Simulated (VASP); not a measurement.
# Ni (Fm-3m) in VASP: further runs

Ni is run at these levels: PBE, LDA; tasks: single point.

All numbers are computed with VASP 6.6.1; they aren't measurements. Logs are shortened: lines on timing, memory, paths and dates and some standing lists are left out, and cuts for length are marked.

## Step 1: The cell of the first run

Symmetry: Fm-3m, No. 225, cubic system. Conventional cell: a = 3.465 Å, b = 3.465 Å, c = 3.465 Å, α = 90.00°, β = 90.00°, γ = 90.00°. Within 3.2 Å of Ni (site symmetry m-3m) lie 12 Ni at 2.45 Å.

## Step 2: Single point, PBE, collinear spin, ferromagnetic start

Contents of INCAR:

```
ALGO = Normal
EDIFF = 1E-6
ENCUT = 600
GGA = PE
GGA_COMPAT = False
ISIF = 2
ISMEAR = -1
ISPIN = 2
LASPH = True
LCHARG = True
LELF = True
LMAXMIX = 4
LORBIT = 11
LREAL = False
LVHAR = True
LWAVE = False
MAGMOM = 0.7
NBANDS = 15
NELM = 200
PREC = Accurate
SIGMA = 0.05
```

Contents of KPOINTS:

```
k-points
0
Gamma
  15 15 15
```

Contents of POSCAR:

```
Ni
1.0
    0.0000000000      1.7324120000      1.7324120000
    1.7324120000      0.0000000000      1.7324120000
    1.7324120000      1.7324120000      0.0000000000
Ni
1
Direct
    0.0000000000      0.0000000000      0.0000000000
```

Potentials or basis: VASP PAW PBE potentials, release 64 (Ni).

Launch:

```
cat potpaw_PBE.64/Ni/POTCAR > POTCAR
mpirun -np 1 vasp_std > vasp.out
```

OUTCAR:

```text
EDIFF = 1E-6
   ENCUT = 600
   GGA = PE
   ISIF = 2
   ISMEAR = -1
   ISPIN = 2
   LASPH = True
   LORBIT = 11
   LREAL = False
   NELM = 200
   PREC = Accurate

 ion  position               nearest neighbor table
   1  0.000  0.000  0.000-

  LATTYP: Found a face centered cubic cell.
 ALAT       =     3.4648240000

  Lattice vectors:

 A1 = (   0.0000000000,   1.7324120000,   1.7324120000)
 A2 = (   1.7324120000,   0.0000000000,   1.7324120000)
 A3 = (   1.7324120000,   1.7324120000,   0.0000000000)

Analysis of symmetry for initial positions (statically):
=====================================================================
 Subroutine PRICEL returns:
 Original cell was already a primitive cell.

 Routine SETGRP: Setting up the symmetry group for a
 face centered cubic supercell.

 Subroutine GETGRP returns: Found 48 space group operations
 (whereof 48 operations were pure point group operations)
 out of a pool of 48 trial point group operations.

The static configuration has the point symmetry O_h .

Analysis of symmetry for dynamics (positions and initial velocities):
=====================================================================
 Subroutine PRICEL returns:
 Original cell was already a primitive cell.

 Routine SETGRP: Setting up the symmetry group for a
 face centered cubic supercell.

 Subroutine GETGRP returns: Found 48 space group operations
 (whereof 48 operations were pure point group operations)
 out of a pool of 48 trial point group operations.

The dynamic configuration has the point symmetry O_h .

Analysis of structural, dynamic, and magnetic symmetry:
=====================================================================
 Subroutine PRICEL returns:
 Original cell was already a primitive cell.

 Routine SETGRP: Setting up the symmetry group for a
 face centered cubic supercell.

 Subroutine GETGRP returns: Found 48 space group operations
 (whereof 48 operations were pure point group operations)
 out of a pool of 48 trial point group operations.

The overall configuration has the point symmetry O_h .

 Subroutine INISYM returns: Found 48 space group operations
 (whereof 48 operations are pure point group operations),
 and found     1 'primitive' translations

----------------------------------------------------------------------------------------

                                     Primitive cell

  volume of cell :      10.3988

  direct lattice vectors                    reciprocal lattice vectors
     0.000000000  1.732412000  1.732412000    -0.288614948  0.288614948  0.288614948
     1.732412000  0.000000000  1.732412000     0.288614948 -0.288614948  0.288614948
     1.732412000  1.732412000  0.000000000     0.288614948  0.288614948 -0.288614948

  length of vectors
     2.450000546  2.450000546  2.450000546     0.499895754  0.499895754  0.499895754

  position of ions in fractional coordinates (direct lattice)
     0.000000000  0.000000000  0.000000000

  ion indices of the primitive-cell ions
   primitive index   ion index
                 1           1

----------------------------------------------------------------------------------------

 KPOINTS: k-points

Automatic generation of k-mesh.
 Grid dimensions read from file:
 generate k-points for:   15   15   15

 Generating k-lattice:

  Cartesian coordinates                     Fractional coordinates (reciprocal lattice)
    -0.019240997  0.019240997  0.019240997     0.066666667  0.000000000  0.000000000
     0.019240997 -0.019240997  0.019240997     0.000000000  0.066666667  0.000000000
     0.019240997  0.019240997 -0.019240997     0.000000000  0.000000000  0.066666667

  Length of vectors
     0.033326384  0.033326384  0.033326384

  Shift w.r.t. Gamma in fractional coordinates (k-lattice)
     0.000000000  0.000000000  0.000000000

 Subroutine IBZKPT returns following result:
 ===========================================

 Found    120 irreducible k-points:

 Following reciprocal coordinates:
            Coordinates               Weight
  0.000000  0.000000  0.000000      1.000000
  0.066667  0.000000  0.000000      8.000000
  0.133333  0.000000  0.000000      8.000000
  0.200000  0.000000  0.000000      8.000000
  0.266667  0.000000  0.000000      8.000000
  0.333333  0.000000  0.000000      8.000000
[... 16 lines left out ...]
  0.133333  0.133333  0.000000      6.000000
  0.200000  0.133333  0.000000     24.000000
 [... further k-points ...]
   k-points           NKPTS =    120   k-points in BZ     NKDIM =    120   number of bands    NBANDS=     15
   number of dos      NEDOS =    301   number of ions     NIONS =      1
   total plane-waves  NPLWV =   8000
   dimension x,y,z NGX =    20 NGY =   20 NGZ =   20
   dimension x,y,z NGXF=    40 NGYF=   40 NGZF=   40
   ions per type =               1
   NGX,Y,Z   is equivalent  to a cutoff of  13.57, 13.57, 13.57 a.u.
   NGXF,Y,Z  is equivalent  to a cutoff of  27.14, 27.14, 27.14 a.u.
 SYSTEM =  unknown system
   PREC   = accura    normal or accurate (medium, high low for compatibility)
   ISTART =      0    job   : 0-new  1-cont  2-samecut
   ICHARG =      2    charge: 1-file 2-atom 10-const
   ISPIN  =      2    spin polarized calculation?
   LNONCOLLINEAR =      F non collinear calculations
   LSORBIT =      F    spin-orbit coupling
   LASPH  =      T    aspherical Exc in radial PAW
   ENCUT  =  600.0 eV  44.10 Ry    6.64 a.u.   4.89  4.89  4.89*2*pi/ulx,y,z
   NELM   =    200;   NELMIN=  2; NELMDL= -5     # of ELM steps
   EDIFF  = 0.1E-05   stopping-criterion for ELM
   LREAL  =      F    real-space projection
   EDIFFG = 0.1E-04   stopping-criterion for IOM
   NSW    =      0    number of steps for IOM
   IBRION =     -1    ionic relax: 0-MD 1-quasi-New 2-CG
   NFREE  =      0    steps in history (QN), initial steepest desc. (CG)
   ISIF   =      2    stress and relaxation
   ISYM   =      2    0-nonsym 1-usesym 2-fastsym
   POTIM  = 0.5000    time-step for ionic-motion
   TEBEG  =    0.0;   TEEND  =   0.0 temperature during run
   PSTRESS=    0.0 pullay stress
   NELECT =      10.0000    total number of electrons
   NUPDOWN=      -1.0000    fix difference up-down
   EMIN   =  10.00;   EMAX   =-10.00  energy-range for DOS
   EFERMI =   0.00;   METHOD = LEGACY
   ISMEAR =    -1;   SIGMA  =   0.05  broadening in eV -4-tet -1-fermi 0-gaus
   EFERMI_NEDOS =   21; number of points for ismear=-14 and -15
   IALGO  =     38    algorithm
   IMIX   =      4    mixing-type and parameters
     AMIX     =   0.40;   BMIX     =  1.00
     AMIX_MAG =   1.60;   BMIX_MAG =  1.00
  volume/ion in A,a.u.               =      10.40        70.17
  Fermi-wavevector in a.u.,A,eV,Ry     =   1.615897  3.053602 35.526483  2.611123
  Thomas-Fermi vector in A             =   2.710571
   LORBIT       =     11    0 simple, 1 ext, 2 COOP (PROOUT), +10 PAW based schemes
   GGA     = PE    functional components
   LHFCALC =     F    Hartree Fock is set to
   AEXX    =    0.0000 exact exchange contribution
   IVDW    =     0    specifies the selected vdW correction
   LEPSILON=     F    determine dielectric tensor
   LRPA    =     F    only Hartree local field effects (RPA)
 spin polarized calculation
  energy-cutoff  :      600.00
  volume of cell :       10.40
 maximum number of plane-waves:       359
   NGX =  9   NGY =  9   NGZ =  9

 number of electron      10.0000000 magnetization       0.7000000

 number of electron       9.9999996 magnetization       0.6344754

 Free energy of the ion-electron system (eV)
  ---------------------------------------------------
  ext. energy  EPLUGINS =         0.00000000
  ---------------------------------------------------
  free energy    TOTEN  =        -5.46320331 eV

  energy without entropy =       -5.44988113  energy(sigma->0) =       -5.45654222

 E-fermi :  10.0288     XC(G=0): -13.5247

 val. band max:       10.0221378651   @ k =  -0.4667   0.3333   0.1333
 cond. band min:      10.0292971634   @ k =   0.4000   0.4000   0.0000
 fundamental gap:      0.0071592984
 Fermi energy:        10.0287666921

 spin component 1

 k-point     1 :       0.0000    0.0000    0.0000
  band No.  band energies     occupation
      1       0.7012      1.00000
      2       7.4726      1.00000
      3       7.4726      1.00000
      4       7.4726      1.00000
      5       8.7255      1.00000
      6       8.7255      1.00000
      7      34.1391      0.00000
      8      38.3554      0.00000
      9      38.3554      0.00000
     10      38.3554      0.00000
     11      41.4533      0.00000
     12      41.4533      0.00000
     13      41.4533      0.00000
     14      44.3016      0.00000
     15      51.1317      0.00000

 k-point     2 :       0.0667    0.0000    0.0000
  band No.  band energies     occupation
      1       0.8810      1.00000
      2       7.4245      1.00000
      3       7.5137      1.00000
      4       7.5137      1.00000
      5       8.7079      1.00000
      6       8.7079      1.00000
      7      33.5873      0.00000
      8      36.3648      0.00000
      9      37.9691      0.00000
     10      37.9691      0.00000
     11      42.0301      0.00000
     12      42.0301      0.00000
     13      42.4751      0.00000
     14      45.8844      0.00000
     15      49.5207      0.00000
[... 365 lines left out ...]
      3       7.7442      1.00000
      4       7.7442      1.00000
      5       8.4251      1.00000
      6       8.8476      1.00000
      7      32.8069      0.00000
      8      34.1225      0.00000
      9      34.1225      0.00000
     10      35.2047      0.00000
     11      42.3568      0.00000
     12      44.8413      0.00000
     13      45.5097      0.00000
     14      45.5097      0.00000
     15      49.3136      0.00000

 k-point    24 :       0.2000    0.1333    0.0000
  band No.  band energies     occupation
      1       2.2498      1.00000
      2       6.9722      1.00000
      3       7.8515      1.00000
      4       7.8794      1.00000
      5       8.3541      1.00000
      6       8.9112      1.00000
      7      30.2774      0.00000
      8      32.9818      0.00000
      9      33.2608      0.00000
     10      35.6392      0.00000
     11      40.5860      0.00000
     12      44.7876      0.00000
     13      46.4815      0.00000
     14      47.1474      0.00000
     15      52.2441      0.00000

 [... further k-points ...]

 spin component 2

 k-point     1 :       0.0000    0.0000    0.0000
  band No.  band energies     occupation
      1       0.6718      1.00000
      2       8.2334      1.00000
      3       8.2334      1.00000
      4       8.2334      1.00000
      5       9.3214      1.00000
      6       9.3214      1.00000
      7      33.9851      0.00000
      8      38.3354      0.00000
      9      38.3354      0.00000
     10      38.3354      0.00000
     11      41.5640      0.00000
     12      41.5640      0.00000
     13      41.5640      0.00000
     14      44.1838      0.00000
     15      51.3518      0.00000

 k-point     2 :       0.0667    0.0000    0.0000
  band No.  band energies     occupation
      1       0.8518      1.00000
      2       8.1790      1.00000
      3       8.2760      1.00000
      4       8.2760      1.00000
      5       9.3028      1.00000
      6       9.3028      1.00000
      7      33.4932      0.00000
      8      36.3435      0.00000
      9      37.9804      0.00000
     10      37.9804      0.00000
     11      42.1034      0.00000
     12      42.1034      0.00000
     13      42.4797      0.00000
     14      45.8257      0.00000
     15      49.7037      0.00000
[... 365 lines left out ...]
      3       8.5146      1.00000
      4       8.5146      1.00000
      5       9.0004      1.00000
      6       9.4476      0.99999
      7      32.7749      0.00000
      8      34.2031      0.00000
      9      34.2031      0.00000
     10      35.1394      0.00000
     11      42.5734      0.00000
     12      44.8621      0.00000
     13      45.4740      0.00000
     14      45.4740      0.00000
     15      49.2365      0.00000

 k-point    24 :       0.2000    0.1333    0.0000
  band No.  band energies     occupation
      1       2.2267      1.00000
      2       7.6877      1.00000
      3       8.5870      1.00000
      4       8.6467      1.00000
      5       8.9568      1.00000
      6       9.5219      0.99996
      7      30.3526      0.00000
      8      33.0701      0.00000
      9      33.2323      0.00000
     10      35.6209      0.00000
     11      40.8024      0.00000
     12      44.7790      0.00000
     13      46.4284      0.00000
     14      47.1122      0.00000
     15      52.1775      0.00000

 [... further k-points ...]

------------------------ aborting loop because EDIFF is reached ----------------------------------------

  FORCE on cell =-STRESS in cart. coord.  units (eV):
  Direction    XX          YY          ZZ          XY          YZ          ZX
  --------------------------------------------------------------------------------------
  -------------------------------------------------------------------------------------
  Total        0.6571483      0.6571483      0.6571483     -0.0000000      0.0000000      0.0000000
  in kB      101.2489271    101.2489271    101.2489271     -0.0000000      0.0000000      0.0000000
  external PRESSURE =     101.2489271 kB  Pullay stress =       0.0000000 kB

 VOLUME and BASIS-vectors are now :
 -----------------------------------------------------------------------------
  energy-cutoff  :      600.00
  volume of cell :       10.40
      direct lattice vectors                 reciprocal lattice vectors
     0.000000000  1.732412000  1.732412000    -0.288614948  0.288614948  0.288614948
     1.732412000  0.000000000  1.732412000     0.288614948 -0.288614948  0.288614948
     1.732412000  1.732412000  0.000000000     0.288614948  0.288614948 -0.288614948

 POSITION                                       TOTAL-FORCE (eV/Angst)
 -----------------------------------------------------------------------------------
      0.00000      0.00000      0.00000        -0.000000     -0.000000     -0.000000
 -----------------------------------------------------------------------------------
    total drift:                                0.000000      0.000000      0.000000

  FREE ENERGIE OF THE ION-ELECTRON SYSTEM (eV)
  ---------------------------------------------------
  free  energy   TOTEN  =        -5.4632033085 eV

  energy  without entropy=       -5.4498811317  energy(sigma->0) =       -5.45654222

 total charge

# of ion       s       p       d       tot
------------------------------------------
    1        0.518   0.540   8.336   9.394

 magnetization (x)

# of ion       s       p       d       tot
------------------------------------------
    1       -0.006  -0.026   0.674   0.642
```

Wall time 38 s (1 thread of Intel Xeon 8481C, shared host); peak memory 0.16 GiB.

Results:

```yaml
Free_energy: -5.4632 eV
Pressure: 10.1 GPa
Net_moment: 0.63 μB per cell
Site_moments: Ni +0.64 μB
Valence_electrons_inside_the_program's_atomic_spheres: Ni 9.39
```

Caveat: the cell stands under pressure.

## Step 3: Single point, LDA, collinear spin, ferromagnetic start

Contents of INCAR:

```
PREC = Accurate
ENCUT = 600
EDIFF = 1E-6
ISMEAR = -1
SIGMA = 0.05
LREAL = False
LASPH = True
NELM = 200
ALGO = Normal
ISIF = 2
LWAVE = False
LCHARG = False
ISPIN = 2
MAGMOM = 0.7
LORBIT = 11
LMAXMIX = 4
NBANDS = 15
GGA_COMPAT = False
```

Contents of KPOINTS:

```
Automatic mesh
0
Gamma
  15 15 15
```

POSCAR is that of step 2.

Potentials or basis: VASP PAW LDA potentials, release 64 (Ni).

Launch:

```
cat potpaw_LDA.64/Ni/POTCAR > POTCAR
mpirun -np 1 vasp_std > vasp.out
```

Wall time 27 s (1 thread of Intel Xeon 8481C, shared host); peak memory 0.15 GiB.

The run converged. Its results:

```
Free energy                                           : -6.5757 eV
Pressure                                              : -8.3 GPa
Net moment                                            : 0.61 μB per cell
Site moments                                          : Ni +0.61 μB
Valence electrons inside the program's atomic spheres : Ni 9.40
```

Levels at points of the mesh, in eV from the Fermi level:
Spin up:
```tsv
k point	band 1	band 2	band 3	band 4	band 5	band 6	band 7	band 8	band 9	band 10
(0.00, 0.00, 0.00)	-9.30	-2.47	-2.47	-2.47	-1.24	-1.24	24.17	28.28	28.28	28.28
```
Spin down:
```csv
k point,band 2,band 3,band 4,band 5,band 6,band 7,band 8,band 9
"(0.00, 0.00, 0.00)",-1.84,-1.84,-1.84,-0.66,-0.66,24.15,28.33,28.33
```

Caveat: the cell stands under tension.
